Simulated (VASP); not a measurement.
Here is a VASP 6.6.1 calculation.

Contents of INCAR:

```
SYSTEM = AlGaN2
  PREC = Accurate
  ENCUT = 520
  EDIFF = 1E-6
  ISMEAR = 0
  SIGMA = 0.02
  LREAL = .False.
  LASPH = .True.
  NELM = 60
  ALGO = Normal
  ISIF = 2
  LWAVE = .False.
  LCHARG = .False.
  GGA = CA
  NBANDS = 21
```

KPOINTS

```
Automatic mesh
0
Gamma
  8 8 6
  0 0 0
```

File POSCAR:

```
AlGaN2
1.0
    2.9283692789      0.0000000000      0.0000000000
    0.0000000000      3.1620157639      0.0000000000
    0.0000000000      0.0000000000      4.4500951538
Al Ga N
1 1 2
Direct
    0.5000000000      0.5000000000      0.5025341084
    0.0000000000      0.0000000000      0.0031166041
    0.5000000000      0.0000000000      0.7377996916
    0.0000000000      0.5000000000      0.2565495958
```

Potentials or basis: VASP PAW LDA potentials, release 64 (Al, Ga_d, N).

Launch:

```bash
$ cat potpaw_LDA.64/Al/POTCAR potpaw_LDA.64/Ga_d/POTCAR potpaw_LDA.64/N/POTCAR > POTCAR
$ mpirun -np 1 vasp_std > vasp.out
```

(1) Estimate the pressure.

(2) What does it give for the band gap on the k mesh?

## Answers

(1) 8.6 GPa.

(2) 2.74 eV (least direct gap 2.77 eV).

Caveat: the cell differs from its parent crystal (uniaxial strain along a: -6.0 %); the stress differs along the axes, from -6 to 28 GPa.

The LDA single point behind this (4 atoms in its input) took 1.8 min of wall time on one MPI rank of Intel Xeon 8259CL. The host was shared with other jobs, which can slow a run.
